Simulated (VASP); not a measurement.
Here is a VASP 6.6.1 calculation.

INCAR

```
PREC = Accurate ; ENCUT = 400
EDIFF = 1E-6 ; ISMEAR = 0
SIGMA = 0.05 ; LREAL = False
LASPH = True ; NELM = 200
ALGO = Normal ; ISIF = 2
LWAVE = False ; LCHARG = True
ISPIN = 2 ; MAGMOM = 0 0 1
LORBIT = 11 ; LDIPOL = True
IDIPOL = 3 ; DIPOL = 0.5 0.5 0.303
GGA = PE ; IVDW = 12
LELF = True ; LVHAR = True
LVACPOTAV = True ; NBANDS = 20
GGA_COMPAT = False ; NELMDL = -8
```

The input KPOINTS:

```
regular mesh
0
Gamma
  9 9 1
```

POSCAR

```
GaPH
1.0
    3.8810983029      0.0000000000      0.0000000000
   -1.9405491515      3.3611297249      0.0000000000
    0.0000000000      0.0000000000     17.3954031429
Ga P H
1 1 1
Direct
    0.3333333333      0.6666666667      0.2526761298
    0.6666666667      0.3333333333      0.2299458062
    0.3333333333      0.8333333333      0.4251354845
```

Potentials or basis: VASP PAW PBE potentials, release 64 (Ga_d, P, H).

The run is started by

```console
$ cat potpaw_PBE.64/Ga_d/POTCAR potpaw_PBE.64/P/POTCAR potpaw_PBE.64/H/POTCAR > POTCAR
$ mpirun -np 1 vasp_std > vasp.out
```

**Question.** Estimate the site moments.

**Answer.** Ga -0.01; P +0.03; H +0.37 μB.

**Question.** What does it give for the net moment?

**Answer.** 1.00 μB per cell.

**Question.** Estimate the dispersion energy per atom.

**Answer.** -0.101 eV.

Forces in eV/Å, atoms in the order of the input:
```
Ga  -0.008  0.010  0.120
P   -0.001  0.007 -0.015
H    0.009 -0.017 -0.105
```

Time and hardware: the PBE+D3(BJ) single point behind this (3 atoms in its input) needed 12 min (wall time) on one MPI rank of virtual AMD Turin. The host was shared with other jobs.
